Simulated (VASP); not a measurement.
ReP:

```
Re P
1.0
     0.00000    2.45798    2.45798
     2.45798    0.00000    2.45798
     2.45798    2.45798    0.00000
Re P
1 1
Direct
  0.50000 0.50000 0.50000
  0.00000 0.00000 0.00000
```

Base run:

```yaml
Program: VASP 6.6.1
Functional: PBE
Potentials_or_basis: VASP PAW PBE potentials, release 64 (Re, P)
Cutoff: 600 eV
k_mesh: 12 × 12 × 12
Occupations: gaussian, width 0.05 eV
Spin: non-collinear spin, zero start, spin-orbit coupling
Starting_moments: "[[0.0, 0.0, 0.0], [0.0, 0.0, 0.0]] μB"
```

Its results: pressure 2.3 GPa.

Q: The run is repeated on the same cell with these changes: spin from non-collinear spin, zero start, spin-orbit coupling to no spin polarisation; further incar settings from ALGO = Normal; EDIFF = 1e-06; NBANDS = 24 to ALGO = Normal; EDIFF = 1e-06; NBANDS = 13. What comes out?

A: Pressure 0.9 GPa.

Wall times with 2 atoms in the input: PBE single point, 61 s; PBE single point with spin-orbit coupling, 4.7 min. They ran on one MPI rank of Intel Xeon 8259CL. This isn't a like-for-like benchmark. The hosts were shared with other jobs.
